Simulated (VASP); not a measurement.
A run of VASP 6.6.1 is set up as follows.

INCAR

```
PREC     = Accurate       # precision mode
ENCUT    = 1000           # plane-wave cutoff, eV
EDIFF    = 1E-6           # SCF threshold, eV
ISMEAR   = -1             # smearing method
SIGMA    = 0.02           # smearing width, eV
LREAL    = Auto         
LASPH    = T              # aspherical terms in the spheres
NELM     = 120            # most SCF steps
ALGO     = Normal         # electronic algorithm
ISIF     = 2              # what is computed and relaxed
LWAVE    = F              # write WAVECAR
LCHARG   = F              # write CHGCAR
GGA      = PE             # functional
NBANDS   = 63             # bands
GGA_COMPAT= F
```

File KPOINTS:

```
regular mesh
0
Gamma
  1 1 1
```

The input POSCAR:

```
CSO
1.0
    7.9264080000      0.0000000000      0.0000000000
    0.0000000000      7.9264080000      0.0000000000
    0.0000000000      0.0000000000      7.9264080000
O C S
6 6 6
Direct
    0.2288300072      0.3969767895      0.5575413226
    0.6953464924      0.6488437133      0.2778181492
    0.5915794393      0.2648740766      0.6728142180
    0.9053533454      0.8240050222      0.1066561297
    0.2085938549      0.9991032508      0.4724712631
    0.8286603465      0.9213883514      0.5831266824
    0.1029091614      0.3977463688      0.6401007871
    0.5609098093      0.6112983334      0.2484353568
    0.4749566260      0.2736170028      0.7697181371
    0.8689938747      0.9627185479      0.1598706501
    0.2043927085      0.9091129298      0.5946451406
    0.7159611264      0.8699653109      0.6628853826
   -0.0666127709      0.4054547785      0.7476021926
    0.3612481215      0.6010919448      0.2655553436
    0.3471433719      0.2558283651      0.9189029886
    0.8259226626      1.1620522184      0.1893543709
    0.1860489644      0.8078186235      0.7646086348
    0.5799222044      0.7760513968      0.7837219583
```

Potentials or basis: VASP PAW PBE potentials, release 64 (O_h, C_h, S).

The run is started by

```console
$ cat potpaw_PBE.64/O_h/POTCAR potpaw_PBE.64/C_h/POTCAR potpaw_PBE.64/S/POTCAR > POTCAR
$ mpirun -np 1 vasp_gam > vasp.out
```

**Question.** What does it give for the largest force?

**Answer.** 5.318 eV/Å.

**Question.** Estimate the pressure.

**Answer.** -1.6 GPa.

Forces on the atoms (eV/Å):
```
O   -2.025 -0.109  1.126
O    4.231  0.127  0.145
O   -2.568  0.615  1.285
O   -0.705  3.559  1.703
O    0.173 -1.960  2.209
O   -0.401  0.259 -0.057
C    0.322  0.289 -0.423
C   -5.239  0.127  0.910
C    2.564 -1.051 -0.844
C    0.539 -0.381 -1.952
C   -0.449  1.666 -1.301
C   -0.994 -1.716  1.692
S    1.480 -0.186 -0.845
S    0.772 -0.449 -0.955
S    0.087  0.306 -0.164
S    0.516 -2.852  0.002
S   -0.100  0.372 -0.970
S    1.796  1.384 -1.559
```

Caveat: the k points lie up to 0.79 Å⁻¹ apart.

Time and hardware: the PBE single point behind this (18 atoms in its input) took 2.8 min of wall time on one MPI rank of Intel Xeon Platinum 8259CL (Skylake/Cascade Lake). The host was shared with other jobs, which can slow a run.
